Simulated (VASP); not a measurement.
Pd: elastic constants with revpbe exchange, lda correlation

Pd:

```
Pd
1.0
     0.00000    1.94650    1.94650
     1.94650    0.00000    1.94650
     1.94650    1.94650    0.00000
Pd
1
Direct
  0.00000 0.00000 0.00000
```

```json
{
 "Program": "VASP 6.6.1",
 "Task": "elastic constants",
 "Functional": "revpbe exchange, lda correlation",
 "Potentials or basis": "VASP PAW PBE potentials, release 64 (Pd)",
 "Cutoff": "500 eV",
 "k mesh": "16 × 16 × 16",
 "Occupations": "fermi-dirac, width 0.15 eV",
 "Spin": "no spin polarisation",
 "Dipole correction": "no",
 "Ions in elastic constants": "relaxed",
 "Further INCAR settings": "ALGO = Normal; EDIFF = 1e-08; IBRION = 6; POTIM = 0.015; NSW = 1; ISIF = 3"
}
```

```
Elastic constants C11, C12, C44 : 276, 217, 93 GPa
Voigt bulk modulus              : 237 GPa
```

Elastic tensor in Voigt notation (GPa, in the Cartesian axes of the cell as first typed):
```
276 217 217   0   0   0
217 276 217   0   0   0
217 217 276   0   0   0
  0   0   0  93   0   0
  0   0   0   0  93   0
  0   0   0   0   0  93
```

Clamped-ion elastic tensor (GPa):
```
276 217 217   0   0   0
217 276 217   0   0   0
217 217 276   0   0   0
  0   0   0  93   0   0
  0   0   0   0  93   0
  0   0   0   0   0  93
```

Wall time 8.5 min on 1 thread of Intel(R) Xeon(R) Platinum 8488C (Sapphire Rapids), with other jobs on the host, peak memory 0.4 GiB.

Note on the elastic constants: the cell is under a pressure of 28.1 GPa, the mean of the first three numbers on OUTCAR's first "in kB" line. VASP's IBRION = 6 tables leave the pressure out of the nine constants of the upper-left block (C11, C12, …, C33). This is a convention, and it matters only for a stressed cell: the moduli and the test of stability need the slopes of stress against strain, which include it. So 28.1 GPa was added to those nine, and the others, such as C44, are unchanged. That makes C11 276 GPa in place of 248, and the Voigt bulk modulus 237 GPa in place of 208.

Caveat: the cell is under stress, which shifts elastic constants; the PAW data sets were made with another functional, which shifts forces and pressure a little.
